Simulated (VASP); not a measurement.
# Se (P-1) in VASP: single point with PBE

Aim: the single point of Se with PBE.

Everything below comes from runs of VASP 6.6.1. Logs are shortened: lines on timing, memory, paths and dates and some standing lists are left out, and cuts for length are marked.

## (1) The cell of the first run

The typed cell holds 1 atom: a = 2.845 Å, b = 3.182 Å, c = 2.803 Å, α = 109.75°, β = 99.22°, γ = 117.80°.

## (2) Single point, PBE

INCAR reads:

```
SYSTEM = Se
ALGO = Normal
EDIFF = 1E-6
ENCUT = 500
GGA = PE
GGA_COMPAT = .False.
ISIF = 2
ISMEAR = -1
LASPH = .True.
LCHARG = .True.
LELF = .True.
LREAL = .False.
LVHAR = .True.
LWAVE = .False.
NBANDS = 9
NELM = 120
PREC = Accurate
SIGMA = 0.05
```

KPOINTS reads:

```
k-points
0
Gamma
  11 11 11
  0 0 0
```

POSCAR reads:

```
Se
1.0
   -1.6464361800      1.8448745700      1.4061711000
    1.8910981800     -1.9035463200      1.7095048500
    1.5559664200      1.8130765700     -1.4648428500
Se
1
Direct
    0.0000000000      0.0000000000      0.0000000000
```

Potentials or basis: VASP PAW PBE potentials, release 64 (Se).

Command:

```
> cat potpaw_PBE.64/Se/POTCAR > POTCAR
> mpirun -np 1 vasp_std > vasp.out
```

OUTCAR:

```text
SYSTEM = Se
   EDIFF = 1E-6
   ENCUT = 500
   GGA = PE
   ISIF = 2
   ISMEAR = -1
   LASPH = .True.
   LREAL = .False.
   NELM = 120
   PREC = Accurate

 ion  position               nearest neighbor table
   1  0.000  0.000  0.000-

  LATTYP: Found a triclinic cell.
 ALAT       =     2.8025065074
 B/A-ratio  =     1.7490990097
 C/A-ratio  =     1.1352452841
 COS(alpha) =     0.0080321250
 COS(beta)  =     0.3379157009
 COS(gamma) =     0.8311862174

  Lattice vectors:

 A1 = (  -1.5559664200,  -1.8130765700,   1.4648428500)
 A2 = (  -3.3565948400,  -3.5674813900,  -0.1859902500)
 A3 = (   1.8910981800,  -1.9035463200,   1.7095048500)

Analysis of symmetry for initial positions (statically):
=====================================================================
 Subroutine PRICEL returns:
 Original cell was already a primitive cell.

 Routine SETGRP: Setting up the symmetry group for a
 triclinic supercell.

 Subroutine GETGRP returns: Found  2 space group operations
 (whereof  2 operations were pure point group operations)
 out of a pool of  2 trial point group operations.

The static configuration has the point symmetry S_2 .

Analysis of symmetry for dynamics (positions and initial velocities):
=====================================================================
 Subroutine PRICEL returns:
 Original cell was already a primitive cell.

 Routine SETGRP: Setting up the symmetry group for a
 triclinic supercell.

 Subroutine GETGRP returns: Found  2 space group operations
 (whereof  2 operations were pure point group operations)
 out of a pool of  2 trial point group operations.

The dynamic configuration has the point symmetry S_2 .

 Subroutine INISYM returns: Found  2 space group operations
 (whereof  2 operations are pure point group operations),
 and found     1 'primitive' translations

----------------------------------------------------------------------------------------

                                     Primitive cell

  volume of cell :      19.5162

  direct lattice vectors                    reciprocal lattice vectors
    -1.646436180  1.844874570  1.406171100    -0.015938899  0.278234991  0.327448744
     1.891098180 -1.903546320  1.709504850     0.269106859  0.011468169  0.300041676
     1.555966420  1.813076570 -1.464842850     0.298753317  0.280474383 -0.018178290

  length of vectors
     2.844579307  3.181532296  2.802506507     0.429990045  0.403205937  0.410182733

  position of ions in fractional coordinates (direct lattice)
     0.000000000  0.000000000  0.000000000

  ion indices of the primitive-cell ions
   primitive index   ion index
                 1           1

----------------------------------------------------------------------------------------

 KPOINTS: k-points

Automatic generation of k-mesh.
 Grid dimensions read from file:
 generate k-points for:   11   11   11

 Generating k-lattice:

  Cartesian coordinates                     Fractional coordinates (reciprocal lattice)
    -0.001448991  0.025294090  0.029768068     0.090909091  0.000000000  0.000000000
     0.024464260  0.001042561  0.027276516     0.000000000  0.090909091  0.000000000
     0.027159392  0.025497671 -0.001652572    -0.000000000  0.000000000  0.090909091

  Length of vectors
     0.039090004  0.036655085  0.037289339

  Shift w.r.t. Gamma in fractional coordinates (k-lattice)
     0.000000000  0.000000000  0.000000000

 Subroutine IBZKPT returns following result:
 ===========================================

 Found    666 irreducible k-points:

 Following reciprocal coordinates:
            Coordinates               Weight
  0.000000  0.000000  0.000000      1.000000
  0.090909 -0.000000  0.000000      2.000000
  0.181818  0.000000  0.000000      2.000000
  0.272727  0.000000 -0.000000      2.000000
  0.363636 -0.000000  0.000000      2.000000
  0.454545  0.000000  0.000000      2.000000
[... 16 lines left out ...]
  0.454545  0.181818 -0.000000      2.000000
 -0.454545  0.181818 -0.000000      2.000000
 [... further k-points ...]
   k-points           NKPTS =    666   k-points in BZ     NKDIM =    666   number of bands    NBANDS=      9
   number of dos      NEDOS =    301   number of ions     NIONS =      1
   total plane-waves  NPLWV =  11520
   dimension x,y,z NGX =    24 NGY =   24 NGZ =   20
   dimension x,y,z NGXF=    48 NGYF=   48 NGZF=   40
   ions per type =               1
   NGX,Y,Z   is equivalent  to a cutoff of  14.03, 12.54, 11.86 a.u.
   NGXF,Y,Z  is equivalent  to a cutoff of  28.05, 25.08, 23.73 a.u.
 SYSTEM =  Se
   PREC   = accura    normal or accurate (medium, high low for compatibility)
   ISTART =      0    job   : 0-new  1-cont  2-samecut
   ICHARG =      2    charge: 1-file 2-atom 10-const
   ISPIN  =      1    spin polarized calculation?
   LNONCOLLINEAR =      F non collinear calculations
   LSORBIT =      F    spin-orbit coupling
   LASPH  =      T    aspherical Exc in radial PAW
   ENCUT  =  500.0 eV  36.75 Ry    6.06 a.u.   5.19  5.80  5.11*2*pi/ulx,y,z
   NELM   =    120;   NELMIN=  2; NELMDL= -5     # of ELM steps
   EDIFF  = 0.1E-05   stopping-criterion for ELM
   LREAL  =      F    real-space projection
   EDIFFG = 0.1E-04   stopping-criterion for IOM
   NSW    =      0    number of steps for IOM
   IBRION =     -1    ionic relax: 0-MD 1-quasi-New 2-CG
   NFREE  =      0    steps in history (QN), initial steepest desc. (CG)
   ISIF   =      2    stress and relaxation
   ISYM   =      2    0-nonsym 1-usesym 2-fastsym
   POTIM  = 0.5000    time-step for ionic-motion
   TEBEG  =    0.0;   TEEND  =   0.0 temperature during run
   PSTRESS=    0.0 pullay stress
   NELECT =       6.0000    total number of electrons
   NUPDOWN=      -1.0000    fix difference up-down
   EMIN   =  10.00;   EMAX   =-10.00  energy-range for DOS
   EFERMI =   0.00;   METHOD = LEGACY
   ISMEAR =    -1;   SIGMA  =   0.05  broadening in eV -4-tet -1-fermi 0-gaus
   EFERMI_NEDOS =   21; number of points for ismear=-14 and -15
   IALGO  =     38    algorithm
   IMIX   =      4    mixing-type and parameters
     AMIX     =   0.40;   BMIX     =  1.00
     AMIX_MAG =   1.60;   BMIX_MAG =  1.00
  volume/ion in A,a.u.               =      19.52       131.70
  Fermi-wavevector in a.u.,A,eV,Ry     =   1.104910  2.087976 16.610333  1.220825
  Thomas-Fermi vector in A             =   2.241389
   LORBIT       =      0    0 simple, 1 ext, 2 COOP (PROOUT), +10 PAW based schemes
   GGA     = PE    functional components
   LHFCALC =     F    Hartree Fock is set to
   AEXX    =    0.0000 exact exchange contribution
   IVDW    =     0    specifies the selected vdW correction
   LEPSILON=     F    determine dielectric tensor
   LRPA    =     F    only Hartree local field effects (RPA)
 non-spin polarized calculation
  energy-cutoff  :      500.00
  volume of cell :       19.52
 maximum number of plane-waves:       508
 NGX is ok and might be reduce to    24

 number of electron       6.0000000 magnetization

 Free energy of the ion-electron system (eV)
  ---------------------------------------------------
  ext. energy  EPLUGINS =         0.00000000
  ---------------------------------------------------
  free energy    TOTEN  =        -2.90198544 eV

  energy without entropy =       -2.89451913  energy(sigma->0) =       -2.89825229

 E-fermi :   6.0279     XC(G=0): -10.7661

 val. band max:        6.0255010402   @ k =  -0.0909   0.1818   0.1818
 cond. band min:       6.0289062960   @ k =  -0.2727   0.1818   0.4545
 fundamental gap:      0.0034052558
 Fermi energy:         6.0279053657

 k-point     1 :       0.0000    0.0000    0.0000
  band No.  band energies     occupation
      1     -10.5472      2.00000
      2       8.2430      0.00000
      3       9.1640      0.00000
      4       9.7940      0.00000
      5      16.2017      0.00000
      6      17.0743      0.00000
      7      18.5390      0.00000
      8      19.7477      0.00000
      9      21.3537      0.00000

 k-point     2 :       0.0909   -0.0000    0.0000
  band No.  band energies     occupation
      1     -10.3522      2.00000
      2       7.8431      0.00000
      3       8.1982      0.00000
      4       9.6056      0.00000
      5      16.7009      0.00000
      6      17.3903      0.00000
      7      18.3375      0.00000
      8      19.3135      0.00000
      9      20.3991      0.00000

 k-point     3 :       0.1818    0.0000    0.0000
  band No.  band energies     occupation
      1      -9.7769      2.00000
      2       5.9605      1.58781
      3       6.9550      0.00000
      4       9.3583      0.00000
      5      15.1636      0.00000
      6      17.1247      0.00000
      7      19.7558      0.00000
      8      20.5083      0.00000
      9      21.3678      0.00000

 k-point     4 :       0.2727    0.0000   -0.0000
  band No.  band energies     occupation
      1      -8.8593      2.00000
      2       3.4033      2.00000
      3       6.0430      0.85042
      4       9.1181      0.00000
      5      13.3783      0.00000
      6      16.5303      0.00000
      7      20.6165      0.00000
      8      22.1451      0.00000
      9      23.3779      0.00000
[... 205 lines left out ...]
 k-point    22 :       0.3636    0.1818    0.0000
  band No.  band energies     occupation
      1      -6.5681      2.00000
      2      -0.2320      2.00000
      3       2.9077      2.00000
      4       8.3783      0.00000
      5      14.8857      0.00000
      6      15.5829      0.00000
      7      20.2812      0.00000
      8      25.0662      0.00000
      9      26.2126      0.00000

 k-point    23 :       0.4545    0.1818   -0.0000
  band No.  band energies     occupation
      1      -6.6099      2.00000
      2      -0.2109      2.00000
      3       2.8969      2.00000
      4       8.7349      0.00000
      5      14.9044      0.00000
      6      15.9705      0.00000
      7      20.8286      0.00000
      8      24.1414      0.00000
      9      24.5295      0.00000

 k-point    24 :      -0.4545    0.1818   -0.0000
  band No.  band energies     occupation
      1      -7.4939      2.00000
      2       0.7987      2.00000
      3       3.8356      2.00000
      4       9.1815      0.00000
      5      15.2685      0.00000
      6      16.5126      0.00000
      7      21.3733      0.00000
      8      22.3627      0.00000
      9      23.2981      0.00000

 [... further k-points ...]

------------------------ aborting loop because EDIFF is reached ----------------------------------------

  FORCE on cell =-STRESS in cart. coord.  units (eV):
  Direction    XX          YY          ZZ          XY          YZ          ZX
  --------------------------------------------------------------------------------------
  -------------------------------------------------------------------------------------
  Total        0.6017602      0.1153507      0.9628285     -0.3879367     -0.3702924      0.5819813
  in kB       49.4013132      9.4696755     79.0430931    -31.8475390    -30.3990341     47.7775655
  external PRESSURE =      45.9713606 kB  Pullay stress =       0.0000000 kB

 VOLUME and BASIS-vectors are now :
 -----------------------------------------------------------------------------
  energy-cutoff  :      500.00
  volume of cell :       19.52
      direct lattice vectors                 reciprocal lattice vectors
    -1.646436180  1.844874570  1.406171100    -0.015938899  0.278234991  0.327448744
     1.891098180 -1.903546320  1.709504850     0.269106859  0.011468169  0.300041676
     1.555966420  1.813076570 -1.464842850     0.298753317  0.280474383 -0.018178290

 POSITION                                       TOTAL-FORCE (eV/Angst)
 -----------------------------------------------------------------------------------
      0.00000      0.00000      0.00000        -0.000000      0.000000      0.000000
 -----------------------------------------------------------------------------------
    total drift:                                0.000000      0.000000      0.000000

  FREE ENERGIE OF THE ION-ELECTRON SYSTEM (eV)
  ---------------------------------------------------
  free  energy   TOTEN  =        -2.9019854443 eV

  energy  without entropy=       -2.8945191328  energy(sigma->0) =       -2.89825229
```

Run time: 59 s. Hardware: 1 thread of AMD EPYC 7R43 (Zen 3), shared host; peak memory 0.18 GiB.

What came out:

| Quantity | Value |
| --- | --- |
| Free energy | -2.9020 eV |
| Pressure | 4.6 GPa |
| Band gap on the k mesh | zero (bands 3 and 4 overlap by 6.23 eV) |

Stress tensor (GPa, compression positive):
```
 4.94 -3.18  4.78
-3.18  0.95 -3.04
 4.78 -3.04  7.90
```

Caveat: the stress differs along the axes, from 1 to 8 GPa.
